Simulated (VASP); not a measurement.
# SiSn7: single point with PBE

Crystal: SiSn7.

```
Si Sn
1.0
     0.00000    4.78009    4.78009
     4.78009    0.00000    4.78009
     4.78009    4.78009    0.00000
Si Sn
1 7
Cartesian
  4.7801 4.7801 4.7801
  0.0000 0.0000 0.0000
  2.3900 0.0000 2.3900
  0.0000 2.3900 2.3900
  4.7801 2.3900 2.3900
  2.3900 4.7801 2.3900
  2.3900 2.3900 0.0000
  2.3900 2.3900 4.7801
```

The cell was generated, and may not be a known phase.

- Program: VASP 6.6.1
- Task: single point
- Functional: PBE
- Potentials or basis: VASP PAW PBE potentials, release 64 (Si, Sn_d)
- Cutoff: 500 eV
- k mesh: 3 × 3 × 3
- Occupations: gaussian, width 0.2 eV
- Spin: no spin polarisation

- Pressure: -0.2 GPa
- Band gap on the k mesh: zero (bands 51 and 52 overlap by 1.68 eV)

Levels at points of the mesh, in eV from the Fermi level:
```
           k point  band 47  band 48  band 49  band 50  band 51  band 52  band 53  band 54  band 55  band 56
(0.00, 0.00, 0.00)    -4.55    -3.58    -3.58    -3.58     1.73     1.73     1.73     2.11     2.11     2.11
```

Wall time 110 s on 1 thread of Intel(R) Xeon(R) Processor (Emerald Rapids), with other jobs on the host, peak memory 0.34 GiB.

Caveat: the k points lie up to 0.38 Å⁻¹ apart, too coarse for converged energies and pressures of a metal; spin-orbit coupling is left out, which moves the levels of the heavy elements.
